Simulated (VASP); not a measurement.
A run of VASP 6.6.1 is set up as follows.

File INCAR:

```
  PREC = Accurate
  ENCUT = 600
  EDIFF = 1E-6
  ISMEAR = -1
  SIGMA = 0.2
  LREAL = F
  LASPH = T
  NELM = 120
  ALGO = Normal
  ISIF = 2
  LWAVE = F
  LCHARG = F
  GGA = PE
  NBANDS = 16
  GGA_COMPAT = F
```

File KPOINTS:

```
regular mesh
0
Gamma
  15 15 8
```

The input POSCAR:

```
Co
1.0
    2.4583936733      0.0000000000      0.0000000000
   -1.2291968366      2.1290313736      0.0000000000
    0.0000000000      0.0000000000      3.9606917934
Co
2
Direct
    0.3333333333      0.6666666667      0.2500000000
    0.6666666667      0.3333333333      0.7500000000
```

Potentials or basis: VASP PAW PBE potentials, release 64 (Co).

Run with:

```sh
$ cat potpaw_PBE.64/Co/POTCAR > POTCAR
$ mpirun -np 1 vasp_std > vasp.out
```

Question: Estimate the pressure.

Answer: 1.5 GPa.

Question: Estimate the band gap on the k mesh.

Answer: Zero (band 9 reaches 11.25 eV, above the bottom of band 10 at 9.69 eV).

Stress tensor (GPa, compression positive):
```
1.56 0.00 0.00
0.00 1.56 0.00
0.00 0.00 1.24
```

Caveat: the run has no spin polarisation. Spin polarisation is off, so any magnetic state and its effect on volume and gap are missing.

Timing: the PBE single point behind this (2 atoms in its input) took 34 s of wall time on one MPI rank of AMD EPYC 9R45 (Zen 5). The host was shared, so the time is rough.
